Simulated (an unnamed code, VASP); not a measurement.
**ZrTa3: VASP beside the unnamed code**

```
Zr Ta
1.0
     4.83675    0.00000    0.00000
    -2.41837    4.18875    0.00000
     0.00000    0.00000    8.13668
Zr Ta
2 6
Direct
  0.33333 0.66667 0.25000
  0.66667 0.33333 0.75000
  0.00000 0.00000 0.25000
  0.00000 0.00000 0.75000
  0.33333 0.66667 0.58601
  0.66667 0.33333 0.08601
  0.33333 0.66667 0.91399
  0.66667 0.33333 0.41399
```

Alike in both runs: functional PBE; k mesh 12 × 12 × 6; occupations gaussian, width 0.1 eV; no spin polarisation.

The unnamed code relaxed the structure, and its values are those at the end. VASP's run is a single point on that final structure, the one shown.

|  | VASP | unnamed code |
| --- | --- | --- |
| version | VASP 6.6.1 | unnamed code |
| potentials or method | VASP PAW PBE potentials, release 64 (Zr_sv, Ta_pv), cutoff 500 eV | scalar-relativistic, plane waves, PAW |
| valence electrons in the cell | 90 | 102 |

|  | VASP | unnamed code | unnamed code less VASP |
| --- | --- | --- | --- |
| gap on the k mesh at the Fermi level (eV) | none | none | - |
| pressure (GPa) | 0.0 | 0.0 | -0.04 |

A gap of «none» marks a metal or a gap that the smearing closes. VASP's potentials hold 90 valence electrons a cell and the unnamed code's 102, so a difference there can come from the potentials and not from the codes.

Neither program's run includes spin-orbit coupling.

Cost of the runs:

- unnamed code: 236 s of wall time on 1 thread of an Arm Neoverse V1, started by `dft run input.yaml --threads 1 --pin off --max-ram 2560MiB --backend cpu --events-out ev --progress --plain --runs-dir out`.

Each run was timed once on a host shared with other jobs, which can slow it. The unnamed code's time covers its whole relaxation, of 5 steps. The unnamed code was a development build.
